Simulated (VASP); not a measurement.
Here is a VASP 6.6.1 calculation.

INCAR

```
ALGO = Normal
EDIFF = 1E-6
ENCUT = 520
GGA = PE
ISIF = 2
ISMEAR = -1
KPAR = 2
LASPH = True
LCHARG = False
LREAL = False
LWAVE = False
NBANDS = 26
NELM = 80
PREC = Accurate
SIGMA = 0.05
```

Contents of KPOINTS:

```
k-points
0
Gamma
  12 12 10
```

POSCAR

```
Si
1.0
    3.9600000000     -2.3793000000      0.0000000000
    3.9600000000      2.3793000000      0.0000000000
    0.0000000000      0.0000000000      4.8781830000
Si
8
Direct
    0.8291566600      0.1708433400      0.3238125139
    0.6708433400      0.3291566600      0.8238125139
    0.1708433400      0.8291566600      0.6761874861
    0.3291566600      0.6708433400      0.1761874861
    0.2174787964      0.2174787964      0.0000000000
    0.2825212036      0.2825212036      0.5000000000
    0.7825212036      0.7825212036      0.0000000000
    0.7174787964      0.7174787964      0.5000000000
```

Potentials or basis: VASP PAW PBE potentials, release 64 (Si).

Launch:

```sh
$ cat potpaw_PBE.64/Si/POTCAR > POTCAR
$ mpirun -np 2 vasp_std > vasp.out
```

(1) Predict the pressure.

(2) What does it give for the largest force?

(3) What does it give for the band gap on the k mesh?

Results:

(1) 37.3 GPa.

(2) 0.009 eV/Å.

(3) zero (bands 16 and 17 overlap by 4.18 eV).

Caveat: the cell differs from its parent crystal (z stretched by +3 %, then relaxed in part); the stress differs along the axes, from 32 to 40 GPa.

Cost: the PBE single point behind this (8 atoms in its input) took 4.1 min of wall time on 2 MPI ranks of Intel Xeon Platinum 8488C (Sapphire Rapids). The host was shared, so the time is rough.
